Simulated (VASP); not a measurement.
# Mg3SeS2 (P6/mmm) in VASP: relaxation of cell and atoms with PBE

Aim: the relaxation of cell and atoms of Mg3SeS2 with PBE.

All numbers are computed with VASP 6.6.1; they aren't measurements. Logs are shortened: lines on timing, memory, paths and dates and some standing lists are left out, and cuts for length are marked.

**1. The cell of the first run**

It takes space group P6/mmm (No. 191, hexagonal). The conventional cell has a = 7.885 Å, b = 7.885 Å, c = 3.780 Å, α = 90.00°, β = 90.00°, γ = 120.00°. Mg (site symmetry mmm) has 2 S at 2.28 Å within 3.0 Å. Se (site symmetry 6/mmm) has 2 Se at 3.78 Å and 12 Mg at 4.37 Å and 12 S at 4.93 Å within 5.0 Å. S (site symmetry -6m2) has 3 Mg at 2.28 Å within 3.0 Å.

The cell was generated, and may not be a known phase.

**2. Relaxation of cell and atoms, PBE**

INCAR

```
SYSTEM = Mg3SeS2
PREC = Accurate
ENCUT = 600
EDIFF = 1E-6
ISMEAR = 0
SIGMA = 0.1
LREAL = .FALSE.
LASPH = .TRUE.
NELM = 80
ALGO = Normal
ISIF = 3
LWAVE = .FALSE.
LCHARG = .FALSE.
GGA = PE
IBRION = 2
NSW = 100
EDIFFG = -0.01
```

KPOINTS

```
Automatic mesh
0
G
  6 6 10
  0 0 0
```

POSCAR

```
Mg3SeS2
1.0
    7.8851776937      0.0000000000      0.0000000000
   -3.9425888469      6.8287641961      0.0000000000
    0.0000000000      0.0000000000      3.7795806513
Mg Se S
3 1 2
Direct
    0.5000000000      0.0000000000      0.0000000000
    0.0000000000      0.5000000000      0.0000000000
    0.5000000000      0.5000000000      0.0000000000
    0.0000000000      0.0000000000      0.5000000000
    0.3333333333      0.6666666667      0.0000000000
    0.6666666667      0.3333333333      0.0000000000
```

Potentials or basis: VASP PAW PBE potentials, release 64 (Mg, Se, S).

On the command line:

```sh
$ cat potpaw_PBE.64/Mg/POTCAR potpaw_PBE.64/Se/POTCAR potpaw_PBE.64/S/POTCAR > POTCAR
$ mpirun -np 1 vasp_std > vasp.out
```

OUTCAR:

```text
SYSTEM = Mg3SeS2
   PREC = Accurate
   ENCUT = 600
   EDIFF = 1E-6
   ISMEAR = 0
   LREAL = .FALSE.
   LASPH = .TRUE.
   NELM = 80
   ISIF = 3
   GGA = PE
   IBRION = 2
   NSW = 100
   EDIFFG = -0.01

 ion  position               nearest neighbor table
   1  0.500  0.000  0.000-   5 2.28   6 2.28
   2  0.000  0.500  0.000-   5 2.28   6 2.28
   3  0.500  0.500  0.000-   5 2.28   6 2.28
   4  0.000  0.000  0.500-
   5  0.333  0.667  0.000-   2 2.28   1 2.28   3 2.28
   6  0.667  0.333  0.000-   2 2.28   1 2.28   3 2.28

  LATTYP: Found a hexagonal cell.
 ALAT       =     7.8851776937
 C/A-ratio  =     0.4793272642

  Lattice vectors:

 A1 = (   7.8851776937,   0.0000000000,   0.0000000000)
 A2 = (  -3.9425888469,   6.8287641961,   0.0000000000)
 A3 = (   0.0000000000,   0.0000000000,   3.7795806513)

Analysis of symmetry for initial positions (statically):
=====================================================================
 Subroutine PRICEL returns:
 Original cell was already a primitive cell.

 Routine SETGRP: Setting up the symmetry group for a
 hexagonal supercell.

 Subroutine GETGRP returns: Found 24 space group operations
 (whereof 24 operations were pure point group operations)
 out of a pool of 24 trial point group operations.

The static configuration has the point symmetry D_6h.

Analysis of symmetry for dynamics (positions and initial velocities):
=====================================================================
 Subroutine PRICEL returns:
 Original cell was already a primitive cell.

 Routine SETGRP: Setting up the symmetry group for a
 hexagonal supercell.

 Subroutine GETGRP returns: Found 24 space group operations
 (whereof 24 operations were pure point group operations)
 out of a pool of 24 trial point group operations.

The dynamic configuration has the point symmetry D_6h.

 Subroutine INISYM returns: Found 24 space group operations
 (whereof 24 operations are pure point group operations),
 and found     1 'primitive' translations

----------------------------------------------------------------------------------------

                                     Primitive cell

  volume of cell :     203.5154

  direct lattice vectors                    reciprocal lattice vectors
     7.885177694  0.000000000  0.000000000     0.126820224  0.073219690  0.000000000
[... 103 lines left out ...]
   TEBEG  =    0.0;   TEEND  =   0.0 temperature during run
   PSTRESS=    0.0 pullay stress
   NELECT =      24.0000    total number of electrons
   NUPDOWN=      -1.0000    fix difference up-down
   EMIN   =  10.00;   EMAX   =-10.00  energy-range for DOS
   EFERMI =   0.00;   METHOD = LEGACY
   ISMEAR =     0;   SIGMA  =   0.10  broadening in eV -4-tet -1-fermi 0-gaus
   EFERMI_NEDOS =   21; number of points for ismear=-14 and -15
   IALGO  =     38    algorithm
   IMIX   =      4    mixing-type and parameters
     AMIX     =   0.40;   BMIX     =  1.00
     AMIX_MAG =   1.60;   BMIX_MAG =  1.00
  volume/ion in A,a.u.               =      33.92       228.90
  Fermi-wavevector in a.u.,A,eV,Ry     =   0.802810  1.517091  8.769011  0.644504
  Thomas-Fermi vector in A             =   1.910558
   LORBIT       =      0    0 simple, 1 ext, 2 COOP (PROOUT), +10 PAW based schemes
   GGA     = PE    functional components
   LHFCALC =     F    Hartree Fock is set to
   AEXX    =    0.0000 exact exchange contribution
   IVDW    =     0    specifies the selected vdW correction
   LEPSILON=     F    determine dielectric tensor
   LRPA    =     F    only Hartree local field effects (RPA)
 conjugate gradient relaxation of ions
 non-spin polarized calculation
 Gauss-broadening in eV      SIGMA  =   0.10
  energy-cutoff  :      600.00
  volume of cell :      203.52
 maximum number of plane-waves:      6855
 NGX is ok and might be reduce to    64

--------------------------------------- Ionic step        1  -------------------------------------------

 number of electron      23.9999998 magnetization

 Free energy of the ion-electron system (eV)
  ---------------------------------------------------
  ext. energy  EPLUGINS =         0.00000000
  ---------------------------------------------------
  free energy    TOTEN  =       -17.69491780 eV

  energy without entropy =      -17.68305063  energy(sigma->0) =      -17.68898421

------------------------ aborting loop because EDIFF is reached ----------------------------------------

  FORCE on cell =-STRESS in cart. coord.  units (eV):
  Direction    XX          YY          ZZ          XY          YZ          ZX
  --------------------------------------------------------------------------------------
  -------------------------------------------------------------------------------------
  Total       -0.2526634     -0.2526634      0.6120633      0.0000000     -0.0000000     -0.0000000
  in kB       -1.9890956     -1.9890956      4.8184761      0.0000000     -0.0000000     -0.0000000
  external PRESSURE =       0.2800950 kB  Pullay stress =       0.0000000 kB
[... 227 lines left out ...]
--------------------------------------- Ionic step        7  -------------------------------------------

 number of electron      24.0000002 magnetization

 Free energy of the ion-electron system (eV)
  ---------------------------------------------------
  ext. energy  EPLUGINS =         0.00000000
  ---------------------------------------------------
  free energy    TOTEN  =       -17.70845389 eV

  energy without entropy =      -17.69958855  energy(sigma->0) =      -17.70402122

 E-fermi :   1.5535     XC(G=0):  -7.0259

 val. band max:        1.4859511492   @ k =   0.5000   0.0000   0.1000
 cond. band min:       1.6078666287   @ k =   0.5000   0.0000   0.0000
 fundamental gap:      0.1219154795
 Fermi energy:         1.5534892616

 k-point     1 :       0.0000    0.0000    0.0000
  band No.  band energies     occupation
      1     -12.8331      2.00000
      2     -12.5850      2.00000
      3      -9.8500      2.00000
      4      -4.5190      2.00000
      5      -4.5190      2.00000
      6      -3.5592      2.00000
[... 433 lines left out ...]
      3      -9.7005      2.00000
      4      -4.2923      2.00000
      5      -4.1152      2.00000
      6      -3.5628      2.00000
[... 8 lines left out ...]
     15       2.4927      0.00000
     16       3.4358      0.00000

 [... further k-points ...]

------------------------ aborting loop because EDIFF is reached ----------------------------------------

  FORCE on cell =-STRESS in cart. coord.  units (eV):
  Direction    XX          YY          ZZ          XY          YZ          ZX
  --------------------------------------------------------------------------------------
  -------------------------------------------------------------------------------------
  Total       -0.0050566     -0.0050566      0.0009199      0.0000000      0.0000000      0.0000000
  in kB       -0.0385125     -0.0385125      0.0070059      0.0000000      0.0000000      0.0000000
  external PRESSURE =      -0.0233397 kB  Pullay stress =       0.0000000 kB
[... 21 lines left out ...]
  FREE ENERGIE OF THE ION-ELECTRON SYSTEM (eV)
  ---------------------------------------------------
  free  energy   TOTEN  =       -17.7084538947 eV

  energy  without entropy=      -17.6995885482  energy(sigma->0) =      -17.70402122

 reached required accuracy - stopping structural energy minimisation
```

OSZICAR:

```text
N       E                     dE             d eps       ncg     rms          rms(c)
DAV:   1     0.120719051789E+03    0.12072E+03   -0.92259E+03  1344   0.128E+03
[... 62 lines left out ...]
DAV:   1    -0.177527871212E+02   -0.46479E-01   -0.11258E+00  1344   0.566E+00    0.131E+00
DAV:   2    -0.177161288965E+02    0.36658E-01   -0.17258E-01  1440   0.148E+00    0.385E-01
DAV:   3    -0.177100547131E+02    0.60742E-02   -0.32177E-02  1480   0.602E-01    0.231E-01
DAV:   4    -0.177088162922E+02    0.12384E-02   -0.33414E-03  1376   0.242E-01    0.217E-01
DAV:   5    -0.177084844221E+02    0.33187E-03   -0.13738E-03  1496   0.190E-01    0.394E-02
DAV:   6    -0.177084518782E+02    0.32544E-04   -0.17172E-04  1536   0.590E-02    0.198E-02
DAV:   7    -0.177084533251E+02   -0.14468E-05   -0.22580E-05  1504   0.228E-02    0.112E-02
DAV:   8    -0.177084538947E+02   -0.56968E-06   -0.18516E-06   840   0.690E-03
   7 F= -.17708454E+02 E0= -.17704021E+02  d E =-.712279E-02
```

It took 11 min on 1 thread of Intel Xeon 8481C, shared host; peak memory 0.5 GiB.

What came out:

* Free energy: -17.7085 eV
* Relaxed volume: 35.06 Å³/atom
* Relaxed cell: a = 7.857 Å, b = 7.857 Å, c = 3.935 Å, α = 90.00°, β = 90.00°, γ = 120.00°
* Space group after relaxing (to 0.1 Å): P6/mmm (No. 191)
* Energy gained by relaxing: 2.3 meV/atom
* Ionic steps: 7
* Pressure after relaxing: 0.0 GPa
* Band gap on the k mesh: zero (bands 12 and 13 overlap by 0.35 eV)

The path:
| step | energy change (eV) | largest force (eV/Å) | pressure (GPa) | volume (Å³) |
| --- | --- | --- | --- | --- |
| 1 | 0.0000 | 0.0000 | 0.03 | 203.52 |
| 2 | -0.0034 | 0.0000 | 0.15 | 203.69 |
| 3 | -0.0064 | 0.0000 | 0.40 | 204.02 |
| 4 | -0.0085 | 0.0000 | 0.33 | 205.00 |
| 5 | -0.0126 | 0.0000 | 0.14 | 207.96 |
| 6 | -0.0114 | 0.0000 | -0.20 | 213.92 |
| 7 | -0.0135 | 0.0000 | 0.00 | 210.36 |

Final structure:
```
Mg Se S
1.0
     7.85700    0.00000    0.00000
    -3.92850    6.80436    0.00000
     0.00000    0.00000    3.93479
Mg Se S
3 1 2
Direct
  0.50000 0.00000 0.00000
  0.00000 0.50000 0.00000
  0.50000 0.50000 0.00000
  0.00000 0.00000 0.50000
  0.33333 0.66667 0.00000
  0.66667 0.33333 0.00000
```

Caveat: semilocal functionals underestimate gaps, and a narrow one can read as zero.

The gap in the log of VASP goes by the Fermi energy; the results here count the filled bands.